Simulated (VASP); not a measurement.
# ZrC (Fm-3m) in VASP: single point with PBE

Aim: the single point of ZrC with PBE.

All numbers are computed with VASP 6.6.1; they aren't measurements. Logs are shortened: lines on timing, memory, paths and dates and some standing lists are left out, and cuts for length are marked.

## Step 1: The cell of the first run

It takes space group Fm-3m (No. 225, cubic). Conventional cell: a = 4.670 Å, b = 4.670 Å, c = 4.670 Å, α = 90.00°, β = 90.00°, γ = 90.00°. Zr (site symmetry m-3m) has 6 C at 2.33 Å within 3.1 Å. C (site symmetry m-3m) has 6 Zr at 2.33 Å within 3.1 Å.

## Step 2: Single point, PBE

POSCAR

```
ZrC
1.0
    0.0000000000      2.3350000000      2.3350000000
    2.3350000000      0.0000000000      2.3350000000
    2.3350000000      2.3350000000      0.0000000000
Zr C
1 1
Direct
    0.0000000000      0.0000000000      0.0000000000
    0.5000000000      0.5000000000      0.5000000000
```

INCAR.step1

```
SYSTEM = ZrC
PREC = Accurate
ENCUT = 520
EDIFF = 1E-6
ISMEAR = 0
SIGMA = 0.1
LREAL = .FALSE.
LASPH = .TRUE.
NELM = 120
ALGO = Normal
ISIF = 2
LWAVE = .FALSE.
LCHARG = .TRUE.
LMAXMIX = 4
GGA = PE
NBANDS = 15
GGA_COMPAT = .FALSE.
NEDOS = 2001
LORBIT = 11
```

KPOINTS.step1

```
regular mesh
0
G
  16 16 16
  0 0 0
```

INCAR.step2

```
SYSTEM = ZrC
PREC = Accurate
ENCUT = 520
EDIFF = 1E-6
ISMEAR = -5
SIGMA = 0.1
LREAL = .FALSE.
LASPH = .TRUE.
NELM = 120
ALGO = Normal
ISIF = 2
LWAVE = .FALSE.
LCHARG = .FALSE.
LMAXMIX = 4
GGA = PE
LORBIT = 11
NEDOS = 2001
ICHARG = 11
GGA_COMPAT = .FALSE.
```

KPOINTS.step2

```
regular mesh
0
G
  24 24 24
  0 0 0
```

Potentials or basis: VASP PAW PBE potentials, release 64 (Zr_sv, C).

Launch:

```bash
$ cat potpaw_PBE.64/Zr_sv/POTCAR potpaw_PBE.64/C/POTCAR > POTCAR
$ cp INCAR.step1 INCAR
$ cp KPOINTS.step1 KPOINTS
$ mpirun -np 1 vasp_std > vasp.out
$ cp INCAR.step2 INCAR
$ cp KPOINTS.step2 KPOINTS
$ mpirun -np 1 vasp_std > vasp.out
```

OUTCAR:

```text
SYSTEM = ZrC
   PREC = Accurate
   ENCUT = 520
   EDIFF = 1E-6
   ISMEAR = -5
   LREAL = .FALSE.
   LASPH = .TRUE.
   NELM = 120
   ISIF = 2
   GGA = PE
   LORBIT = 11
   ICHARG = 11

 ion  position               nearest neighbor table
   1  0.000  0.000  0.000-   2 2.33   2 2.33   2 2.33   2 2.33   2 2.33   2 2.33
   2  0.500  0.500  0.500-   1 2.33   1 2.33   1 2.33   1 2.33   1 2.33   1 2.33

  LATTYP: Found a face centered cubic cell.
 ALAT       =     4.6700000000

  Lattice vectors:

 A1 = (   0.0000000000,   2.3350000000,   2.3350000000)
 A2 = (   2.3350000000,   0.0000000000,   2.3350000000)
 A3 = (   2.3350000000,   2.3350000000,   0.0000000000)

Analysis of symmetry for initial positions (statically):
=====================================================================
 Subroutine PRICEL returns:
 Original cell was already a primitive cell.

 Routine SETGRP: Setting up the symmetry group for a
 face centered cubic supercell.

 Subroutine GETGRP returns: Found 48 space group operations
 (whereof 48 operations were pure point group operations)
 out of a pool of 48 trial point group operations.

The static configuration has the point symmetry O_h .

Analysis of symmetry for dynamics (positions and initial velocities):
=====================================================================
 Subroutine PRICEL returns:
 Original cell was already a primitive cell.

 Routine SETGRP: Setting up the symmetry group for a
 face centered cubic supercell.

 Subroutine GETGRP returns: Found 48 space group operations
 (whereof 48 operations were pure point group operations)
 out of a pool of 48 trial point group operations.

The dynamic configuration has the point symmetry O_h .

 Subroutine INISYM returns: Found 48 space group operations
 (whereof 48 operations are pure point group operations),
 and found     1 'primitive' translations

----------------------------------------------------------------------------------------

                                     Primitive cell

  volume of cell :      25.4619

  direct lattice vectors                    reciprocal lattice vectors
     0.000000000  2.335000000  2.335000000    -0.214132762  0.214132762  0.214132762
     2.335000000  0.000000000  2.335000000     0.214132762 -0.214132762  0.214132762
     2.335000000  2.335000000  0.000000000     0.214132762  0.214132762 -0.214132762

  length of vectors
     3.302188668  3.302188668  3.302188668     0.370888824  0.370888824  0.370888824

  position of ions in fractional coordinates (direct lattice)
     0.000000000  0.000000000  0.000000000
     0.500000000  0.500000000  0.500000000

  ion indices of the primitive-cell ions
   primitive index   ion index
                 1           1
                 2           2

----------------------------------------------------------------------------------------

 KPOINTS: regular mesh

Automatic generation of k-mesh.
 Grid dimensions read from file:
 generate k-points for:   24   24   24

 Generating k-lattice:

  Cartesian coordinates                     Fractional coordinates (reciprocal lattice)
    -0.008922198  0.008922198  0.008922198     0.041666667  0.000000000  0.000000000
     0.008922198 -0.008922198  0.008922198     0.000000000  0.041666667  0.000000000
     0.008922198  0.008922198 -0.008922198     0.000000000  0.000000000  0.041666667

  Length of vectors
     0.015453701  0.015453701  0.015453701

  Shift w.r.t. Gamma in fractional coordinates (k-lattice)
     0.000000000  0.000000000  0.000000000

 TETIRR: Found   1864 inequivalent tetrahedra from    82944

 Subroutine IBZKPT returns following result:
 ===========================================

 Found    413 irreducible k-points:

 Following reciprocal coordinates:
            Coordinates               Weight
  0.000000  0.000000  0.000000      1.000000
  0.041667  0.000000  0.000000      8.000000
  0.083333  0.000000  0.000000      8.000000
  0.125000  0.000000  0.000000      8.000000
  0.166667  0.000000  0.000000      8.000000
  0.208333  0.000000  0.000000      8.000000
[... 16 lines left out ...]
  0.416667  0.041667  0.000000     24.000000
  0.458333  0.041667  0.000000     24.000000
 [... further k-points ...]
   k-points           NKPTS =    413   k-points in BZ     NKDIM =    413   number of bands    NBANDS=     12
   number of dos      NEDOS =   2001   number of ions     NIONS =      2
   total plane-waves  NPLWV =  21952
   dimension x,y,z NGX =    28 NGY =   28 NGZ =   28
   dimension x,y,z NGXF=    56 NGYF=   56 NGZF=   56
   ions per type =               1   1
   NGX,Y,Z   is equivalent  to a cutoff of  14.10, 14.10, 14.10 a.u.
   NGXF,Y,Z  is equivalent  to a cutoff of  28.19, 28.19, 28.19 a.u.
 SYSTEM =  ZrC
   PREC   = accura    normal or accurate (medium, high low for compatibility)
   ISTART =      0    job   : 0-new  1-cont  2-samecut
   ICHARG =     11    charge: 1-file 2-atom 10-const
   ISPIN  =      1    spin polarized calculation?
   LNONCOLLINEAR =      F non collinear calculations
   LSORBIT =      F    spin-orbit coupling
   LASPH  =      T    aspherical Exc in radial PAW
   ENCUT  =  520.0 eV  38.22 Ry    6.18 a.u.   6.14  6.14  6.14*2*pi/ulx,y,z
   NELM   =    120;   NELMIN=  2; NELMDL=  0     # of ELM steps
   EDIFF  = 0.1E-05   stopping-criterion for ELM
   LREAL  =      F    real-space projection
   EDIFFG = 0.1E-04   stopping-criterion for IOM
   NSW    =      0    number of steps for IOM
   IBRION =     -1    ionic relax: 0-MD 1-quasi-New 2-CG
   NFREE  =      0    steps in history (QN), initial steepest desc. (CG)
   ISIF   =      2    stress and relaxation
   ISYM   =      2    0-nonsym 1-usesym 2-fastsym
   POTIM  = 0.5000    time-step for ionic-motion
   TEBEG  =    0.0;   TEEND  =   0.0 temperature during run
   PSTRESS=    0.0 pullay stress
   NELECT =      16.0000    total number of electrons
   NUPDOWN=      -1.0000    fix difference up-down
   EMIN   =  10.00;   EMAX   =-10.00  energy-range for DOS
   EFERMI =   0.00;   METHOD = LEGACY
   ISMEAR =    -5;   SIGMA  =   0.10  broadening in eV -4-tet -1-fermi 0-gaus
   EFERMI_NEDOS =   21; number of points for ismear=-14 and -15
   IALGO  =     38    algorithm
   IMIX   =      4    mixing-type and parameters
     AMIX     =   0.40;   BMIX     =  1.00
     AMIX_MAG =   1.60;   BMIX_MAG =  1.00
  volume/ion in A,a.u.               =      12.73        85.91
  Fermi-wavevector in a.u.,A,eV,Ry     =   1.402226  2.649822 26.752280  1.966237
  Thomas-Fermi vector in A             =   2.525009
   LORBIT       =     11    0 simple, 1 ext, 2 COOP (PROOUT), +10 PAW based schemes
   GGA     = PE    functional components
   LHFCALC =     F    Hartree Fock is set to
   AEXX    =    0.0000 exact exchange contribution
   IVDW    =     0    specifies the selected vdW correction
   LEPSILON=     F    determine dielectric tensor
   LRPA    =     F    only Hartree local field effects (RPA)
 non-spin polarized calculation
 Fermi weights with tetrahedron method with Bloechl corrections
  energy-cutoff  :      520.00
  volume of cell :       25.46
 maximum number of plane-waves:       701
 NGX is ok and might be reduce to    28

 number of electron      16.0000000 magnetization

 Free energy of the ion-electron system (eV)
  ---------------------------------------------------
  ext. energy  EPLUGINS =         0.00000000
  ---------------------------------------------------
  free energy    TOTEN  =       -19.44921564 eV

  energy without entropy =      -19.44921564  energy(sigma->0) =      -19.44921564

 E-fermi :   9.8606     XC(G=0): -12.2299

 val. band max:        9.9641499234   @ k =  -0.0417   0.0417   0.0000
 cond. band min:       9.8879295071   @ k =   0.4583   0.4583   0.0000
 fundamental gap:     -0.0762204163
 Fermi energy:         9.8605957565

 k-point     1 :       0.0000    0.0000    0.0000
  band No.  band energies     occupation
      1     -38.1907      2.00000
      2     -15.8878      2.00000
      3     -15.8878      2.00000
      4     -15.8878      2.00000
      5      -1.5364      2.00000
      6      10.7779      0.00000
      7      10.7779      0.00000
      8      10.7779      0.00000
      9      10.9398      0.00000
     10      10.9398      0.00000
     11      10.9398      0.00000
     12      12.7081      0.00000

 k-point     2 :       0.0417    0.0000    0.0000
  band No.  band energies     occupation
      1     -38.1888      2.00000
      2     -15.9048      2.00000
      3     -15.8893      2.00000
      4     -15.8893      2.00000
      5      -1.4951      2.00000
      6      10.3194     -0.25097
      7      10.4682      0.00000
      8      10.4682      0.00000
      9      11.0799      0.00000
     10      11.0799      0.00000
     11      11.3056      0.00000
     12      12.9620      0.00000

 k-point     3 :       0.0833    0.0000    0.0000
  band No.  band energies     occupation
      1     -38.1833      2.00000
      2     -15.9542      2.00000
      3     -15.8935      2.00000
      4     -15.8935      2.00000
      5      -1.3735      2.00000
      6       9.7162      1.86635
      7       9.9659      0.71025
      8       9.9659      0.46244
      9      11.2432      0.00000
     10      11.2432      0.00000
     11      11.6491      0.00000
     12      13.5518      0.00000

 k-point     4 :       0.1250    0.0000    0.0000
  band No.  band energies     occupation
      1     -38.1746      2.00000
      2     -16.0319      2.00000
      3     -15.9002      2.00000
      4     -15.9002      2.00000
      5      -1.1772      2.00000
      6       9.0644      2.00000
      7       9.4331      2.01509
      8       9.4331      2.05770
      9      11.4533      0.00000
     10      11.4533      0.00000
     11      11.9230      0.00000
     12      14.2860      0.00000

 k-point     5 :       0.1667    0.0000    0.0000
  band No.  band energies     occupation
      1     -38.1632      2.00000
      2     -16.1315      2.00000
      3     -15.9090      2.00000
      4     -15.9090      2.00000
      5      -0.9149      2.00000
      6       8.3916      2.00000
      7       8.9214      2.00000
      8       8.9214      2.00000
      9      11.7262      0.00000
     10      11.7262      0.00000
     11      12.1610      0.00000
     12      15.0868      0.00000
[... 228 lines left out ...]
      1     -38.1109      2.00000
      2     -16.5518      2.00000
      3     -15.9618      2.00000
      4     -15.9463      2.00000
      5       0.4158      2.00000
      6       6.0256      2.00000
      7       7.3993      2.00000
      8       7.5889      2.00000
      9      12.6763      0.00000
     10      13.4293      0.00000
     11      13.5428      0.00000
     12      17.6755      0.00000

 k-point    22 :       0.3750    0.0417    0.0000
  band No.  band energies     occupation
      1     -38.0987      2.00000
      2     -16.6468      2.00000
      3     -15.9692      2.00000
      4     -15.9576      2.00000
      5       0.7998      2.00000
      6       5.5009      2.00000
      7       7.1639      2.00000
      8       7.3154      2.00000
      9      13.1130      0.00000
     10      13.8354      0.00000
     11      13.9860      0.00000
     12      18.3617      0.00000

 k-point    23 :       0.4167    0.0417    0.0000
  band No.  band energies     occupation
      1     -38.0889      2.00000
      2     -16.7218      2.00000
      3     -15.9742      2.00000
      4     -15.9676      2.00000
      5       1.1533      2.00000
      6       5.0472      2.00000
      7       6.9964      2.00000
      8       7.1044      2.00000
      9      13.5643      0.00000
     10      14.1775      0.00000
     11      14.4516      0.00000
     12      17.7747      0.00000

 k-point    24 :       0.4583    0.0417    0.0000
  band No.  band energies     occupation
      1     -38.0821      2.00000
      2     -16.7725      2.00000
      3     -15.9763      2.00000
      4     -15.9757      2.00000
      5       1.4348      2.00000
      6       4.7028      2.00000
      7       6.8966      2.00000
      8       6.9580      2.00000
      9      13.9795      0.00000
     10      14.4013      0.00000
     11      14.9056      0.00000
     12      17.1312      0.00000

 [... further k-points ...]

------------------------ aborting loop because EDIFF is reached ----------------------------------------

  FORCE on cell =-STRESS in cart. coord.  units (eV):
  Direction    XX          YY          ZZ          XY          YZ          ZX
  --------------------------------------------------------------------------------------
  -------------------------------------------------------------------------------------
  Total        0.9592495      0.9592495      0.9592495      0.0000000     -0.0000000     -0.0000000
  in kB       60.3603143     60.3603143     60.3603143      0.0000000     -0.0000000     -0.0000000
  external PRESSURE =      60.3603143 kB  Pullay stress =       0.0000000 kB

 VOLUME and BASIS-vectors are now :
 -----------------------------------------------------------------------------
  energy-cutoff  :      520.00
  volume of cell :       25.46
      direct lattice vectors                 reciprocal lattice vectors
     0.000000000  2.335000000  2.335000000    -0.214132762  0.214132762  0.214132762
     2.335000000  0.000000000  2.335000000     0.214132762 -0.214132762  0.214132762
     2.335000000  2.335000000  0.000000000     0.214132762  0.214132762 -0.214132762

 POSITION                                       TOTAL-FORCE (eV/Angst)
 -----------------------------------------------------------------------------------
      0.00000      0.00000      0.00000         0.000000     -0.000000      0.000000
      2.33500      2.33500      2.33500        -0.000000      0.000000     -0.000000
 -----------------------------------------------------------------------------------
    total drift:                               -0.000000      0.000000      0.000000

  FREE ENERGIE OF THE ION-ELECTRON SYSTEM (eV)
  ---------------------------------------------------
  free  energy   TOTEN  =       -19.4492156372 eV

  energy  without entropy=      -19.4492156372  energy(sigma->0) =      -19.44921564

 total charge

# of ion       s       p       d       tot
------------------------------------------
    1        2.179   6.048   1.653   9.879
    2        0.889   1.486   0.000   2.375
--------------------------------------------------
tot          3.067   7.534   1.653  12.254
```

Wall time 2.3 min (1 thread of Intel Xeon 8481C, shared host); peak memory 0.26 GiB.

What came out:

| Quantity | Value |
| --- | --- |
| Valence electrons inside the program's atomic spheres | Zr 9.88; C 2.38 |

Levels at points of the mesh, in eV from the Fermi level:
```
           k point  band 4  band 5  band 6  band 7  band 8  band 9  band 10  band 11  band 12
(0.00, 0.00, 0.00)  -25.75  -11.40    0.92    0.92    0.92    1.08     1.08     1.08     2.85
(0.50, 0.00, 0.00)  -25.83   -8.23   -5.39   -3.02   -3.02    4.58     4.58     5.43     6.59
(0.50, 0.50, 0.00)  -26.05  -10.25   -2.05   -1.84    0.06    0.06     4.53     5.78     5.78
```
